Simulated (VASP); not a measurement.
A run of VASP 6.6.1:

INCAR

```
SYSTEM = GaS3
PREC = Accurate
ENCUT = 500
EDIFF = 1E-6
ISMEAR = 0
SIGMA = 0.2
LREAL = .False.
LASPH = .True.
NELM = 120
ALGO = Normal
ISIF = 2
LWAVE = .False.
LCHARG = .True.
GGA = PE
LELF = .True.
LVHAR = .True.
NBANDS = 41
GGA_COMPAT = .False.
```

File KPOINTS:

```
Automatic mesh
0
Gamma
  6 6 4
  0 0 0
```

The input POSCAR:

```
GaS3
1.0
    5.2286340760      0.0000000000      0.0000000000
   -2.6143170380      4.5281299369      0.0000000000
    0.0000000000      0.0000000000      7.6140851763
Ga S
2 6
Direct
    0.6666666667      0.3333333333      0.0000000000
    0.3333333333      0.6666666667      0.0000000000
    0.7127691622      0.7127691622      0.7884502005
    0.2872308378      0.2872308378      0.2115497995
    1.0000000000      0.2872308378      0.7884502005
    0.2872308378      1.0000000000      0.7884502005
    0.7127691622      0.0000000000      0.2115497995
    0.0000000000      0.7127691622      0.2115497995
```

Potentials or basis: VASP PAW PBE potentials, release 64 (Ga_d, S).

Command:

```console
$ cat potpaw_PBE.64/Ga_d/POTCAR potpaw_PBE.64/S/POTCAR > POTCAR
$ mpirun -np 1 vasp_std > vasp.out
```

Hardware: 1 thread of Intel(R) Xeon(R) Processor (Emerald Rapids) (shared host).

Task: How long does it take, and how much memory?

Result: Run time: 3.3 min on 1 thread of Intel(R) Xeon(R) Processor (Emerald Rapids), with other jobs on the host, peak memory 0.35 GiB. Counts: scf iterations 14, k points 24.
